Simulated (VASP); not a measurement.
Runs of VASP 6.6.1 on CoO. The typed cell holds 4 atoms: a = 3.198 Å, b = 3.198 Å, c = 5.229 Å, α = 90.00°, β = 90.00°, γ = 120.00°. 

```tsv
level	spin	gap on the mesh (eV)	pressure (GPa)	moment (μB)	largest force (eV/Å)
PBE	off	none	-14.7	-	0.09
PBE	collinear, ferrimagnetic start	0.14	-0.7	0.00	0.17
PBEsol	off	none	(b)	-	0.08
PBEsol	collinear, antiferromagnetic start	none	-10.0	0.00	0.10
PBE	collinear, antiferromagnetic start	(a)	-0.7	0.00	0.17
PBE	collinear, ferromagnetic start	none	1.4	5.85	0.31
PBEsol	collinear, ferrimagnetic start	none	-10.0	0.00	0.10
```

Alike in all rows: task single point; potentials or basis VASP PAW PBE potentials, release 64 (Co, O); cell as given; k mesh 10 × 10 × 5; cutoff (eV) 520; smearing fermi-dirac 0.05 eV.

Q: Estimate the missing entries.

A: (a) 0.15; (b) -22.1.

Caveats: semilocal functionals often make such compounds metallic where correlation or magnetic order opens a gap, which also shifts bond lengths (at least some runs); the PAW data sets were made with another functional, which shifts forces and pressure a little (at least some runs); the cell stands under tension (at least some runs); the stress differs along the axes, from -17 to -10 GPa (at least some runs); the stress differs along the axes, from -25 to -17 GPa (at least some runs).

A k mesh can miss the band edges.

A gap of «none» marks levels without a gap at the run's occupations.

Wall times with 4 atoms in the input: PBEsol single point (3 runs), 25 s to 4.8 min each; PBE single point (4 runs), 36 to 88 s each. They ran on one MPI rank of various AMD EPYC and Intel Xeon processors. Launch command: `mpirun -np 1 vasp_std > vasp.out`. This isn't a like-for-like benchmark. The hosts were shared, so the times are rough.
